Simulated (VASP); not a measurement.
Set up this calculation in VASP 6.6.1, as the native input.

| Item | Value |
| --- | --- |
| Task | relaxation of shape and atoms at fixed volume |
| Functional | PBE |
| Potentials or basis | VASP PAW PBE potentials, release 64 (Ac, B) |
| Cutoff | 600 eV |
| k mesh | 10 × 10 × 10 |
| Occupations | gaussian, width 0.05 eV |
| Spin | no spin polarisation |
| Dipole correction | no |
| Further INCAR settings | ALGO = Fast; EDIFF = 1e-06; IBRION = 2; EDIFFG = -0.01; NSW = 60; ISIF = 4 |

The structure of AcB lies in POSCAR:

```
AcB
1.0
    4.1060290175      0.0000000000      0.0000000000
   -2.0530145087      3.5559254378      0.0000000000
    0.0000000000      0.0000000000      3.4229968176
Ac B
1 1
Direct
    0.0000000000      0.0000000000      0.0000000000
    0.6666666667      0.3333333333      0.5000000000
```

The input as run:

INCAR

```
ALGO = Fast ; EDIFF = 1E-6
EDIFFG = -0.01 ; ENCUT = 600
GGA = PE ; IBRION = 2
ISIF = 4 ; ISMEAR = 0
LASPH = T ; LCHARG = F
LREAL = F ; LWAVE = F
NELM = 100 ; NSW = 60
PREC = Accurate ; SIGMA = 0.05
```

KPOINTS

```
k-points
0
Gamma
  10 10 10
```

Potentials or basis: VASP PAW PBE potentials, release 64 (Ac, B).

Run with:

```bash
$ cat potpaw_PBE.64/Ac/POTCAR potpaw_PBE.64/B/POTCAR > POTCAR
$ mpirun -np 1 vasp_std > vasp.out
```

Results of the run:

| Item | Value |
| --- | --- |
| Energy gained by relaxing | 0.6 meV/atom |
| Ionic steps | 3 |
| Pressure after relaxing | 0.2 GPa |
| Band gap on the k mesh | zero (bands 7 and 8 overlap by 0.90 eV) |

Caveat: spin-orbit coupling is left out, which moves the levels of the heavy elements.

It took 71 s on 1 thread of Intel(R) Xeon(R) 6975P-C (Granite Rapids), with other jobs on the host, peak memory 0.26 GiB.
